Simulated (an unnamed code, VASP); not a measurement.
**One calculation of InSb3, two programs**

```
In Sb
1.0
     4.92265    0.00000    0.00000
     0.00000    4.92265    0.00000
     0.00000    0.00000    4.54398
In Sb
1 3
Direct
  0.00000 0.00000 0.00000
  0.50000 0.00000 0.50000
  0.00000 0.50000 0.50000
  0.50000 0.50000 0.00000
```

Change from the starting cell: strain +0.040 along x and y, -0.040 along z, atoms carried along.

Alike in both runs: task single point; functional PBE; dispersion D3(BJ); k mesh 10 × 10 × 10; occupations gaussian, width 0.15 eV; no spin polarisation.

|  | VASP | unnamed code |
| --- | --- | --- |
| version | VASP 6.6.1 | unnamed code |
| potentials or method | VASP PAW PBE potentials, release 64 (In_d, Sb) | scalar-relativistic, plane waves, PAW |
| plane-wave cutoff (eV) | 520 | 420 |
| valence electrons in the cell | 28 | 58 |

```tsv
	VASP	unnamed code	unnamed code less VASP
gap on the k mesh at the Fermi level (eV)	none	none	-
pressure (GPa)	-2.1	-2.0	+0.09
traceless stress, the component that is largest in VASP (GPa)	-0.14	-0.14	+0.001
```

A gap of «none» marks a metal or a gap that the smearing closes. VASP's potentials hold 28 valence electrons a cell and the unnamed code's 58, so a difference there can come from the potentials and not from the codes.

Spin-orbit coupling is off throughout.

How long it took:

|  | VASP | unnamed code |
| --- | --- | --- |
| wall time | not given | 11 s |
| run on | 1 core | 2 threads |
| processor | Intel Xeon 6975P-C (Granite Rapids) | Intel Xeon at 2.7 GHz |
| launch command | `mpirun -np 1 vasp_std > vasp.out` | `dft run input.yaml --threads 2 --pin off --max-ram 5120MiB --backend cpu --events-out ev --progress --plain --runs-dir out` |

Each run was timed once on a shared host, so it is rough. A run may also have computed things that aren't shown. The unnamed code was a development build.
